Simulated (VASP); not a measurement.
Wanted: the native input for a VASP 6.6.1 run.

| Property | Result |
| --- | --- |
| Task | single point |
| Functional | LDA |
| Potentials or basis | VASP PAW LDA potentials, release 64 (Ba_sv, Zr_sv, O) |
| Cutoff | 600 eV |
| k mesh | 6 × 6 × 6 |
| Occupations | gaussian, width 0.02 eV |
| Spin | no spin polarisation |
| Dipole correction | no |
| Further INCAR settings | ALGO = Normal; EDIFF = 1e-06; NBANDS = 28 |

The structure of BaZrO3 lies in POSCAR:

```
BaZrO3
1.0
    4.0191650186      0.0000000000      0.0000000000
    0.0000000000      4.0191650186      0.0000000000
    0.0000000000      0.0000000000      4.0191650186
Ba Zr O
1 1 3
Direct
    0.0000000000      0.0000000000      0.0000000000
    0.5000000000      0.5000000000      0.5000000000
    0.5000000000      0.0000000000      0.5000000000
    0.5000000000      0.5000000000      0.0000000000
    0.0000000000      0.5000000000      0.5000000000
```

The input as run:

INCAR

```
ALGO = Normal
EDIFF = 1E-6
ENCUT = 600
GGA = CA
GGA_COMPAT = F
ISIF = 2
ISMEAR = 0
LASPH = T
LCHARG = T
LELF = T
LREAL = F
LVHAR = T
LWAVE = F
NBANDS = 28
NELM = 120
PREC = Accurate
SIGMA = 0.02
```

KPOINTS

```
k-points
0
Gamma
  6 6 6
```

Potentials or basis: VASP PAW LDA potentials, release 64 (Ba_sv, Zr_sv, O).

Run with:

```bash
$ cat potpaw_LDA.64/Ba_sv/POTCAR potpaw_LDA.64/Zr_sv/POTCAR potpaw_LDA.64/O/POTCAR > POTCAR
$ mpirun -np 1 vasp_std > vasp.out
```

It gave:

| Property | Result |
| --- | --- |
| Pressure | 22.3 GPa |
| Band gap on the k mesh | 3.30 eV (least direct gap 3.31 eV) |

Caveat: the cell stands under pressure; spin-orbit coupling is left out, which moves the levels of the heavy elements.

Wall time 22 s on 1 thread of Intel Xeon 8481C (shared host), peak memory 0.18 GiB.
